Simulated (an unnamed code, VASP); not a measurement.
# TiO2: VASP beside the unnamed code

```
CELL_PARAMETERS angstrom
3.36716 0.00000 0.00000
0.00000 3.36716 0.00000
0.00000 0.00000 5.20516
ATOMIC_POSITIONS crystal
Ti 0.00000 0.00000 0.00000
Ti 0.50000 0.50000 0.50000
O 0.00000 0.50000 0.33736
O 0.00000 0.50000 0.83736
O 0.50000 0.00000 0.66264
O 0.50000 0.00000 0.16264
```

Alike in both runs: task single point; functional PBE0; k mesh 4 × 4 × 4; no spin polarisation.

|  | VASP | unnamed code |
| --- | --- | --- |
| version | VASP 6.6.1 | unnamed code |
| potentials or method | VASP PAW PBE potentials, release 64 (Ti_sv, O) | plane waves, PAW |
| plane-wave cutoff (eV) | 520 | 420 |
| occupations | gaussian, width 0.01 eV | fixed |
| valence electrons in the cell | 48 | 48 |

```tsv
	VASP	unnamed code	unnamed code less VASP
gap on the k mesh at the Fermi level (eV)	4.82	4.81	-0.005
pressure (GPa)	-2.3	-3.1	-0.81
traceless stress, the component that is largest in VASP (GPa)	0.72	1.11	+0.389
rms of the force components (eV/Å)	0.052	0.082	+0.0290
```

Atom by atom the forces differ by 0.029 eV/Å (rms over components). The unnamed code's warnings: stress exchange threshold loose, stress scf threshold loose.

The k mesh is coarse, so the values compare programs but aren't converged.

Time and hardware:

- unnamed code: 24 s of wall time on 1 NVIDIA H100 GPU, with 2 threads of an AMD EPYC 7R13 (Zen 3).

Each run was timed once on a shared host, so it is rough. A run may also have computed things that aren't shown. The unnamed code was a development build. These times show the scale of the cost.
